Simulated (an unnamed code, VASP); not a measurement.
One calculation of LaTl3, two programs

```
La Tl
1.0
     4.86215    0.00000    0.00000
     0.00000    4.86215    0.00000
     0.00000    0.00000    4.86215
La Tl
1 3
Direct
  0.00000 0.00000 0.00000
  0.00000 0.50000 0.50000
  0.50000 0.00000 0.50000
  0.50000 0.50000 0.00000
```

Change from the starting cell: volume scaled by 1.04.

Alike in both runs: task single point; functional PBEsol; k mesh 8 × 8 × 8; occupations fermi-dirac, width 0.05 eV; no spin polarisation.

```csv
,VASP,unnamed code
version,VASP 6.6.1,unnamed code
potentials or method,"VASP PAW PBE potentials, release 64 (La, Tl_d), cutoff 520 eV","all-electron LAPW, scalar-relativistic"
```

|  | VASP | unnamed code | unnamed code less VASP |
| --- | --- | --- | --- |
| pressure (GPa) | -2.1 | -2.0 | +0.10 |

VASP's potentials were made for PBE, not for PBEsol. The unnamed code ran all-electron here, and VASP with PAW potentials.

Neither program's run includes spin-orbit coupling.

Cost of the runs:

- unnamed code: 74 s of wall time on 1 thread of an Arm Neoverse V2, started by `dft run input.yaml --threads 1 --pin off --max-ram 4096MiB --backend cpu --events-out ev --progress --plain --runs-dir out`.

Each time is that of a single run on a shared host, so it is rough. A run may also have computed things that aren't shown. The unnamed code was a development build. These times show the scale of the cost.
